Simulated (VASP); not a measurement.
Set up this calculation in VASP 6.6.1, as the native input.

| Quantity | Value |
| --- | --- |
| Task | single point |
| Functional | PBE |
| Potentials or basis | VASP PAW PBE potentials, release 64 (H, C, Cl) |
| Cutoff | 520 eV |
| k mesh | 3 × 3 × 1 |
| Occupations | fermi-dirac, width 0.02 eV |
| Spin | no spin polarisation |
| Dipole correction | no |
| Further INCAR settings | ALGO = Normal; EDIFF = 1e-06; NBANDS = 62; NELMDL = -8 |

The structure of H4C16Cl3 lies in POSCAR:

```
H4C16Cl3
1.0
    5.0487420000      0.0000000000      0.0000000000
    2.5243710000      4.3723390000      0.0000000000
    0.0000000000      0.0000000000     18.4864260000
H C Cl
4 16 3
Direct
    0.1666721879      0.1666613682      0.0540937442
    0.6666779319      0.1666613682      0.0540937442
    0.1666715721      0.6666683439      0.0540937442
    0.6666575092      0.6666683439      0.0540937442
    0.1666721879      0.1666613682      0.1135968629
    0.6666779319      0.1666613682      0.1135968629
    0.1666715721      0.6666683439      0.1135968629
    0.6666575092      0.6666683439      0.1135968629
   -0.1666613682      0.3333227364      0.1414713693
    0.3333443758      0.3333227364      0.1414713693
   -0.1666619840      0.8333297121      0.1414713693
    0.3333437600      0.8333297121      0.1414713693
   -0.1633434666      0.3203091069      0.2264580509
    0.3315803740      0.3241743149      0.2252950354
   -0.1688615769      0.8258051354      0.2252733979
    0.3245964186      0.8423866493      0.2267447477
   -0.0092835032     -0.0160554797      0.2569128289
    0.4964747351     -0.0204695930      0.2535211511
   -0.0094355974      0.4980400651      0.2517901513
    0.5097261590      0.5030259548      0.2495398516
    0.4911194477     -0.0024700738      0.3481960223
    0.0041914418      0.5024770495      0.3535080280
    0.5202686149      0.4849120802      0.3513118220
```

The input as run:

INCAR

```
PREC = Accurate
ENCUT = 520
EDIFF = 1E-6
ISMEAR = -1
SIGMA = 0.02
LREAL = False
LASPH = True
NELM = 120
ALGO = Normal
ISIF = 2
LWAVE = False
LCHARG = False
GGA = PE
NBANDS = 62
GGA_COMPAT = False
NELMDL = -8
```

KPOINTS

```
Automatic mesh
0
Gamma
  3 3 1
```

Potentials or basis: VASP PAW PBE potentials, release 64 (H, C, Cl).

Run with:

```console
$ cat potpaw_PBE.64/H/POTCAR potpaw_PBE.64/C/POTCAR potpaw_PBE.64/Cl/POTCAR > POTCAR
$ mpirun -np 1 vasp_std > vasp.out
```

Results of the run:

```
Largest force          : 3.909 eV/Å
Band gap on the k mesh : zero (an odd number of electrons rules out a gap without spin polarisation)
```

Caveat: the k points lie up to 0.48 Å⁻¹ apart, too coarse for converged energies and pressures of a metal; an odd number of electrons without spin polarisation forces a metal; a magnetic or distorted state may lie lower.

Wall time 13 min on 1 thread of AMD EPYC 7R13 (shared host), peak memory 0.53 GiB.
